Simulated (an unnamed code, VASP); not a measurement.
Si: VASP beside the unnamed code

```
Si
1.0
    -2.39097    2.39097    1.34025
     2.39097   -2.39097    1.34025
     2.39097    2.39097   -1.34025
Si
2
Direct
  0.25000 0.75000 0.50000
  0.50000 0.50000 0.00000
```

Change from the starting cell: volume scaled by 1.025, PAW files.

Alike in both runs: task electric field gradients; functional r2SCAN; k mesh 16 × 16 × 16; occupations fermi-dirac, width 0.08 eV; no spin polarisation.

```csv
,VASP,unnamed code
version,VASP 6.6.1,unnamed code
potentials or method,"VASP PAW PBE potentials, release 64 (Si)","PAW with the unnamed code's default frozen-core files, scalar-relativistic"
plane-wave cutoff (eV),520,500
valence electrons in the cell,8,8
```

```tsv
	VASP	unnamed code	unnamed code less VASP
pressure (GPa)	-0.4	-0.3	+0.11
traceless stress, the component that is largest in VASP (GPa)	-0.04	-0.12	-0.085
size of Vzz on the site where it differs most (V/Å²)	20.0	19.8	-0.17
```

VASP's potentials were made for PBE, not for r2SCAN.

Time and hardware:

|  | VASP | unnamed code |
| --- | --- | --- |
| wall time | not given | 13 s |
| run on | 1 core | 1 thread |
| processor | Intel Xeon 6975P-C (Granite Rapids) | Intel Xeon Platinum 8259CL (Skylake/Cascade Lake) |
| launch command | `mpirun -np 1 vasp_std > vasp.out` | `dft run input.yaml --threads 1 --pin off --max-ram 2048MiB --backend cpu --events-out ev --progress --plain --runs-dir out` |

Each run was timed once on a host shared with other jobs, which can slow it. A time includes anything else that the run computed. The unnamed code was a development build.
